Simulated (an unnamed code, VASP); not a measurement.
## One calculation of BaCo3, two programs

File INCAR:

```
SYSTEM = BaCo3
ALGO = Normal
EDIFF = 1E-6
ENCUT = 520
GGA = PS
ISIF = 2
ISMEAR = 0
ISPIN = 2
LASPH = .TRUE.
LCHARG = .TRUE.
LELF = .TRUE.
LMAXMIX = 4
LORBIT = 11
LREAL = .FALSE.
LVHAR = .TRUE.
LWAVE = .FALSE.
MAGMOM = 0 1.5 1.5 1.5
NBANDS = 30
NELM = 150
PREC = Accurate
SIGMA = 0.05
```

Contents of KPOINTS:

```
k-points
0
G
  8 8 8
  0 0 0
```

The input POSCAR:

```
BaCo3
1.0
    3.9468551402      0.0000000000      0.0000000000
    0.0000000000      3.9468551402      0.0000000000
    0.0000000000      0.0000000000      3.9468551402
Ba Co
1 3
Direct
    0.0000000000      0.0000000000      0.0000000000
    0.0000000000      0.5000000000      0.5000000000
    0.5000000000      0.5000000000      0.0000000000
    0.5000000000      0.0000000000      0.5000000000
```

Input for the unnamed code:

```yaml
crystal:
  lattice:
    - [3.9468551402, 0.0, 0.0]
    - [0.0, 3.9468551402, 0.0]
    - [0.0, 0.0, 3.9468551402]
  atoms:
    - { symbol: Ba, position: [0.0, 0.0, 0.0] }
    - { symbol: Co, position: [0.0, 0.5, 0.5], spin: 1.5 }
    - { symbol: Co, position: [0.5, 0.5, 0.0], spin: 1.5 }
    - { symbol: Co, position: [0.5, 0.0, 0.5], spin: 1.5 }
basis:
  ecutwfc: 420
  ecutrho_ratio: 4
kpoints:
  mp_grid: { grid: [8, 8, 8] }
hamiltonian:
  xc: pbesol
scf:
  occupations: { method: gaussian, width: 0.05 }
output:
  forces: true
  stress: true
  eigenvalues: true
  populations: true
magnetization:
  spin_polarized: true
```

Alike in both runs: task single point; functional PBEsol; k mesh 8 × 8 × 8; occupations gaussian, width 0.05 eV; collinear spin.

|  | VASP | unnamed code |
| --- | --- | --- |
| version | VASP 6.6.1 | unnamed code |
| potentials or method | VASP PAW PBE potentials, release 64 (Ba_sv, Co) | scalar-relativistic, plane waves, PAW |
| plane-wave cutoff (eV) | 520 | 420 |
| valence electrons in the cell | 37 | 61 |

|  | VASP | unnamed code | unnamed code less VASP |
| --- | --- | --- | --- |
| pressure (GPa) | 2.8 | -1.6 | -4.37 |
| net moment per atom (μB) | 0.96 | 0.96 | -0.001 |
| size of the moment on the site where the two differ most (μB) | 0.13 | 0.05 | -0.081 |

VASP's potentials were made for PBE, not for PBEsol. Site moments also hang on the region over which each program counts them. One of these differences is far larger than is usual between the two programs; its cause wasn't traced. VASP's potentials hold 37 valence electrons a cell and the unnamed code's 61, so a difference there can come from the potentials and not from the codes.

Spin-orbit coupling is off throughout.
